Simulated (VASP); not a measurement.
## Te: single point with PBE

Crystal: Te.

```xyz
1
Lattice="3.1353 0.0000 0.0000 0.0000 3.1353 0.0000 0.0000 0.0000 3.1353" Properties=species:S:1:pos:R:3 pbc="T T T"
Te    0.0000    0.0000    0.0000
```

This isn't the form of Te at room conditions, which is trigonal, of chains.

```yaml
Program: VASP 6.6.1
Task: single point
Functional: PBE
Potentials_or_basis: VASP PAW PBE potentials, release 64 (Te)
Cutoff: 500 eV
k_mesh: 11 × 11 × 11
Occupations: fermi-dirac, width 0.03 eV
Spin: no spin polarisation
Dipole_correction: no
Further_INCAR_settings: ALGO = Normal; EDIFF = 1e-06; NBANDS = 9
```

The pressure is 3.6 GPa and the band gap on the k mesh is zero (bands 3 and 4 overlap by 5.80 eV).

Levels at points of the mesh, in eV from the Fermi level:
```tsv
k point	band 1	band 2	band 3	band 4	band 5	band 6	band 7
(0.00, 0.00, 0.00)	-14.05	1.28	1.28	1.28	5.99	5.99	6.76
```

Run time: 17 s on 1 thread of Intel Xeon 8259CL (shared host), peak memory 0.11 GiB.

Caveat: the cell stands under pressure; spin-orbit coupling is left out, which moves the levels of the heavy elements.
